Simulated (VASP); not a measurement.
# Lu (Pm-3m) in VASP: a series of runs

Runs on Lu. Level: PBE. Tasks: single point.

All numbers are computed with VASP 6.6.1; they aren't measurements. Logs are shortened: lines on timing, memory, paths and dates and some standing lists are left out, and cuts for length are marked.

### 1 The cell of the first run

It takes space group Pm-3m (No. 221, cubic). Conventional cell: a = 3.266 Å, b = 3.266 Å, c = 3.266 Å, α = 90.00°, β = 90.00°, γ = 90.00°. Within 4.3 Å of Lu (site symmetry m-3m) lie 6 Lu at 3.27 Å.

This isn't the form of Lu at room conditions, which is hcp.

### 2 Single point, PBE (34.83 Å³/atom)

INCAR reads:

```
SYSTEM = Lu
PREC = Accurate ; ENCUT = 520
EDIFF = 1E-6 ; ISMEAR = -1
SIGMA = 0.03 ; LREAL = .FALSE.
LASPH = .TRUE. ; NELM = 60
ALGO = Normal ; ISIF = 2
LWAVE = .FALSE. ; LCHARG = .TRUE.
GGA = PE ; LELF = .TRUE.
LVHAR = .TRUE. ; NBANDS = 18
```

KPOINTS reads:

```
Automatic mesh
0
G
  13 13 13
  0 0 0
```

POSCAR reads:

```
Lu
1.0
    3.2656479765      0.0000000000      0.0000000000
    0.0000000000      3.2656479765      0.0000000000
    0.0000000000      0.0000000000      3.2656479765
Lu
1
Direct
    0.0000000000      0.0000000000      0.0000000000
```

Potentials or basis: VASP PAW PBE potentials, release 64 (Lu).

Run with:

```
cat potpaw_PBE.64/Lu/POTCAR > POTCAR
mpirun -np 1 vasp_std > vasp.out
```

OUTCAR:

```text
SYSTEM = Lu
   PREC = Accurate
   ENCUT = 520
   EDIFF = 1E-6
   ISMEAR = -1
   LREAL = .FALSE.
   LASPH = .TRUE.
   NELM = 60
   ISIF = 2
   GGA = PE

 ion  position               nearest neighbor table
   1  0.000  0.000  0.000-

  LATTYP: Found a simple cubic cell.
 ALAT       =     3.2656479765

  Lattice vectors:

 A1 = (   3.2656479765,   0.0000000000,   0.0000000000)
 A2 = (   0.0000000000,   3.2656479765,   0.0000000000)
 A3 = (   0.0000000000,   0.0000000000,   3.2656479765)

Analysis of symmetry for initial positions (statically):
=====================================================================
 Subroutine PRICEL returns:
 Original cell was already a primitive cell.

 Routine SETGRP: Setting up the symmetry group for a
 simple cubic supercell.

 Subroutine GETGRP returns: Found 48 space group operations
 (whereof 48 operations were pure point group operations)
 out of a pool of 48 trial point group operations.

The static configuration has the point symmetry O_h .

Analysis of symmetry for dynamics (positions and initial velocities):
=====================================================================
 Subroutine PRICEL returns:
 Original cell was already a primitive cell.

 Routine SETGRP: Setting up the symmetry group for a
 simple cubic supercell.

 Subroutine GETGRP returns: Found 48 space group operations
 (whereof 48 operations were pure point group operations)
 out of a pool of 48 trial point group operations.

The dynamic configuration has the point symmetry O_h .

 Subroutine INISYM returns: Found 48 space group operations
 (whereof 48 operations are pure point group operations),
 and found     1 'primitive' translations

----------------------------------------------------------------------------------------

                                     Primitive cell

  volume of cell :      34.8264

  direct lattice vectors                    reciprocal lattice vectors
     3.265647976  0.000000000  0.000000000     0.306217941  0.000000000  0.000000000
     0.000000000  3.265647976  0.000000000     0.000000000  0.306217941  0.000000000
     0.000000000  0.000000000  3.265647976     0.000000000  0.000000000  0.306217941

  length of vectors
     3.265647976  3.265647976  3.265647976     0.306217941  0.306217941  0.306217941

  position of ions in fractional coordinates (direct lattice)
     0.000000000  0.000000000  0.000000000

  ion indices of the primitive-cell ions
   primitive index   ion index
                 1           1

----------------------------------------------------------------------------------------

 KPOINTS: Automatic mesh

Automatic generation of k-mesh.
 Grid dimensions read from file:
 generate k-points for:   13   13   13

 Generating k-lattice:

  Cartesian coordinates                     Fractional coordinates (reciprocal lattice)
     0.023555226  0.000000000  0.000000000     0.076923077  0.000000000  0.000000000
     0.000000000  0.023555226  0.000000000     0.000000000  0.076923077  0.000000000
     0.000000000  0.000000000  0.023555226     0.000000000  0.000000000  0.076923077

  Length of vectors
     0.023555226  0.023555226  0.023555226

  Shift w.r.t. Gamma in fractional coordinates (k-lattice)
     0.000000000  0.000000000  0.000000000

 Subroutine IBZKPT returns following result:
 ===========================================

 Found     84 irreducible k-points:

 Following reciprocal coordinates:
            Coordinates               Weight
  0.000000  0.000000  0.000000      1.000000
  0.076923  0.000000  0.000000      6.000000
  0.153846  0.000000  0.000000      6.000000
  0.230769  0.000000  0.000000      6.000000
  0.307692  0.000000  0.000000      6.000000
  0.384615  0.000000  0.000000      6.000000
[... 16 lines left out ...]
  0.307692  0.307692  0.000000     12.000000
  0.384615  0.307692  0.000000     24.000000
 [... further k-points ...]
   k-points           NKPTS =     84   k-points in BZ     NKDIM =     84   number of bands    NBANDS=     18
   number of dos      NEDOS =    301   number of ions     NIONS =      1
   total plane-waves  NPLWV =  13824
   dimension x,y,z NGX =    24 NGY =   24 NGZ =   24
   dimension x,y,z NGXF=    48 NGYF=   48 NGZF=   48
   ions per type =               1
   NGX,Y,Z   is equivalent  to a cutoff of  12.22, 12.22, 12.22 a.u.
   NGXF,Y,Z  is equivalent  to a cutoff of  24.44, 24.44, 24.44 a.u.
 SYSTEM =  Lu
   PREC   = accura    normal or accurate (medium, high low for compatibility)
   ISTART =      0    job   : 0-new  1-cont  2-samecut
   ICHARG =      2    charge: 1-file 2-atom 10-const
   ISPIN  =      1    spin polarized calculation?
   LNONCOLLINEAR =      F non collinear calculations
   LSORBIT =      F    spin-orbit coupling
   LASPH  =      T    aspherical Exc in radial PAW
   ENCUT  =  520.0 eV  38.22 Ry    6.18 a.u.   6.07  6.07  6.07*2*pi/ulx,y,z
   NELM   =     60;   NELMIN=  2; NELMDL= -5     # of ELM steps
   EDIFF  = 0.1E-05   stopping-criterion for ELM
   LREAL  =      F    real-space projection
   EDIFFG = 0.1E-04   stopping-criterion for IOM
   NSW    =      0    number of steps for IOM
   IBRION =     -1    ionic relax: 0-MD 1-quasi-New 2-CG
   NFREE  =      0    steps in history (QN), initial steepest desc. (CG)
   ISIF   =      2    stress and relaxation
   ISYM   =      2    0-nonsym 1-usesym 2-fastsym
   POTIM  = 0.5000    time-step for ionic-motion
   TEBEG  =    0.0;   TEEND  =   0.0 temperature during run
   PSTRESS=    0.0 pullay stress
   NELECT =      25.0000    total number of electrons
   NUPDOWN=      -1.0000    fix difference up-down
   EMIN   =  10.00;   EMAX   =-10.00  energy-range for DOS
   EFERMI =   0.00;   METHOD = LEGACY
   ISMEAR =    -1;   SIGMA  =   0.03  broadening in eV -4-tet -1-fermi 0-gaus
   EFERMI_NEDOS =   21; number of points for ismear=-14 and -15
   IALGO  =     38    algorithm
   IMIX   =      4    mixing-type and parameters
     AMIX     =   0.40;   BMIX     =  1.00
     AMIX_MAG =   1.60;   BMIX_MAG =  1.00
  volume/ion in A,a.u.               =      34.83       235.02
  Fermi-wavevector in a.u.,A,eV,Ry     =   1.465836  2.770029 29.234512  2.148676
  Thomas-Fermi vector in A             =   2.581646
   LORBIT       =      0    0 simple, 1 ext, 2 COOP (PROOUT), +10 PAW based schemes
   GGA     = PE    functional components
   LHFCALC =     F    Hartree Fock is set to
   AEXX    =    0.0000 exact exchange contribution
   IVDW    =     0    specifies the selected vdW correction
   LEPSILON=     F    determine dielectric tensor
   LRPA    =     F    only Hartree local field effects (RPA)
 non-spin polarized calculation
  energy-cutoff  :      520.00
  volume of cell :       34.83
 maximum number of plane-waves:       951
   NGX = 13   NGY = 13   NGZ = 13

 number of electron      25.0000023 magnetization

 Free energy of the ion-electron system (eV)
  ---------------------------------------------------
  ext. energy  EPLUGINS =         0.00000000
  ---------------------------------------------------
  free energy    TOTEN  =        -3.65960393 eV

  energy without entropy =       -3.65252924  energy(sigma->0) =       -3.65606659

 E-fermi :   1.5269     XC(G=0):  -9.7988

 val. band max:        1.5245593891   @ k =   0.3077   0.3077   0.0769
 cond. band min:       1.5319934136   @ k =   0.3846   0.1538   0.1538
 fundamental gap:      0.0074340245
 Fermi energy:         1.5268985712

 k-point     1 :       0.0000    0.0000    0.0000
  band No.  band energies     occupation
      1     -55.3283      2.00000
      2     -25.7669      2.00000
      3     -25.7669      2.00000
      4     -25.7669      2.00000
      5      -4.0190      2.00000
      6      -4.0190      2.00000
[... 10 lines left out ...]
     17       7.1776      0.00000
     18      11.5681      0.00000

 k-point     2 :       0.0769    0.0000    0.0000
  band No.  band energies     occupation
      1     -55.3271      2.00000
      2     -25.7931      2.00000
      3     -25.7648      2.00000
      4     -25.7648      2.00000
      5      -4.0207      2.00000
      6      -4.0175      2.00000
[... 10 lines left out ...]
     17       7.1926      0.00000
     18      10.9096      0.00000

 k-point     3 :       0.1538    0.0000    0.0000
  band No.  band energies     occupation
      1     -55.3239      2.00000
      2     -25.8649      2.00000
      3     -25.7588      2.00000
      4     -25.7588      2.00000
      5      -4.0253      2.00000
      6      -4.0145      2.00000
[... 10 lines left out ...]
     17       7.2344      0.00000
     18       9.7720      0.00000

 k-point     4 :       0.2308    0.0000    0.0000
  band No.  band energies     occupation
      1     -55.3193      2.00000
      2     -25.9644      2.00000
      3     -25.7503      2.00000
      4     -25.7503      2.00000
      5      -4.0318      2.00000
      6      -4.0309      2.00000
[... 10 lines left out ...]
     17       7.2942      0.00000
     18       8.8455      0.00000

 k-point     5 :       0.3077    0.0000    0.0000
  band No.  band energies     occupation
      1     -55.3144      2.00000
      2     -26.0681      2.00000
      3     -25.7413      2.00000
      4     -25.7413      2.00000
      5      -4.0471      2.00000
      6      -4.0385      2.00000
[... 10 lines left out ...]
     17       7.3589      0.00000
     18       8.4318      0.00000

 k-point     6 :       0.3846    0.0000    0.0000
  band No.  band energies     occupation
      1     -55.3104      2.00000
      2     -26.1526      2.00000
      3     -25.7338      2.00000
      4     -25.7338      2.00000
      5      -4.0597      2.00000
      6      -4.0439      2.00000
[... 307 lines left out ...]
 k-point    21 :       0.3846    0.2308    0.0000
  band No.  band energies     occupation
      1     -55.3015      2.00000
      2     -26.1296      2.00000
      3     -25.9244      2.00000
      4     -25.7178      2.00000
      5      -4.0539      2.00000
      6      -4.0281      2.00000
[... 10 lines left out ...]
     17       6.2076      0.00000
     18       9.1321      0.00000

 k-point    22 :       0.4615    0.2308    0.0000
  band No.  band energies     occupation
      1     -55.2992      2.00000
      2     -26.1759      2.00000
      3     -25.9194      2.00000
      4     -25.7137      2.00000
      5      -4.0602      2.00000
      6      -4.0297      2.00000
[... 10 lines left out ...]
     17       6.2528      0.00000
     18       9.0936      0.00000

 k-point    23 :       0.3077    0.3077    0.0000
  band No.  band energies     occupation
      1     -55.3007      2.00000
      2     -26.0392      2.00000
      3     -26.0299      2.00000
      4     -25.7164      2.00000
      5      -4.0424      2.00000
      6      -4.0405      2.00000
[... 10 lines left out ...]
     17       5.7329      0.00000
     18       9.6294      0.00000

 k-point    24 :       0.3846    0.3077    0.0000
  band No.  band energies     occupation
      1     -55.2967      2.00000
      2     -26.1171      2.00000
      3     -26.0246      2.00000
      4     -25.7091      2.00000
      5      -4.0521      2.00000
      6      -4.0404      2.00000
[... 10 lines left out ...]
     17       5.7101      0.00000
     18       9.2495      0.00000

 [... further k-points ...]

------------------------ aborting loop because EDIFF is reached ----------------------------------------

  FORCE on cell =-STRESS in cart. coord.  units (eV):
  Direction    XX          YY          ZZ          XY          YZ          ZX
  --------------------------------------------------------------------------------------
  -------------------------------------------------------------------------------------
  Total       -0.3223052     -0.3223052     -0.3223052      0.0000000     -0.0000000     -0.0000000
  in kB      -14.8275619    -14.8275619    -14.8275619      0.0000000     -0.0000000     -0.0000000
  external PRESSURE =     -14.8275619 kB  Pullay stress =       0.0000000 kB

 VOLUME and BASIS-vectors are now :
 -----------------------------------------------------------------------------
  energy-cutoff  :      520.00
  volume of cell :       34.83
      direct lattice vectors                 reciprocal lattice vectors
     3.265647976  0.000000000  0.000000000     0.306217941  0.000000000  0.000000000
     0.000000000  3.265647976  0.000000000     0.000000000  0.306217941  0.000000000
     0.000000000  0.000000000  3.265647976     0.000000000  0.000000000  0.306217941

 POSITION                                       TOTAL-FORCE (eV/Angst)
 -----------------------------------------------------------------------------------
      0.00000      0.00000      0.00000         0.000000      0.000000      0.000000
 -----------------------------------------------------------------------------------
    total drift:                                0.000000     -0.000000      0.000000

  FREE ENERGIE OF THE ION-ELECTRON SYSTEM (eV)
  ---------------------------------------------------
  free  energy   TOTEN  =        -3.6596039344 eV

  energy  without entropy=       -3.6525292372  energy(sigma->0) =       -3.65606659
```

It took 38 s on 1 thread of Intel Xeon (Emerald Rapids), shared host; peak memory 0.18 GiB.

Results:

```
Free energy            : -3.6596 eV
Pressure               : -1.5 GPa
Band gap on the k mesh : zero (an odd number of electrons rules out a gap without spin polarisation)
```

Levels at points of the mesh, in eV from the Fermi level:
| k point | band 9 | band 10 | band 11 | band 12 | band 13 | band 14 | band 15 | band 16 |
| --- | --- | --- | --- | --- | --- | --- | --- | --- |
| (0.00, 0.00, 0.00) | -5.52 | -5.52 | -5.51 | -5.49 | -0.34 | -0.34 | 5.65 | 5.65 |

Caveat: spin-orbit coupling is left out, which moves the levels of the heavy elements.

### 3 Single point, PBE

INCAR reads:

```
PREC = Accurate
ENCUT = 520
EDIFF = 1E-6
ISMEAR = -5
SIGMA = 0.1
LREAL = F
LASPH = T
NELM = 60
ALGO = Normal
ISIF = 2
LWAVE = F
LCHARG = T
GGA = PE
LELF = T
LVHAR = T
NBANDS = 18
```

KPOINTS reads:

```
regular mesh
0
Gamma
  13 13 13
```

POSCAR is that of step 2.

Potentials or basis: VASP PAW PBE potentials, release 64 (Lu).

Run with:

```
cat potpaw_PBE.64/Lu/POTCAR > POTCAR
mpirun -np 1 vasp_std > vasp.out
```

It took 11 s on 1 thread of Intel Xeon 8481C, shared host; peak memory 0.19 GiB.

It converged, with:

```
Free energy            : -3.6578 eV
Pressure               : -1.3 GPa
Band gap on the k mesh : zero (an odd number of electrons rules out a gap without spin polarisation)
```

Levels at points of the mesh, in eV from the Fermi level:
```tsv
k point	band 8	band 9	band 10	band 11	band 12	band 13	band 14	band 15	band 16	band 17
(0.00, 0.00, 0.00)	-5.53	-5.53	-5.53	-5.52	-5.50	-0.35	-0.35	5.64	5.64	5.64
```

Caveat: spin-orbit coupling is left out, which moves the levels of the heavy elements; tetrahedron occupations give inexact forces and stress in metals.
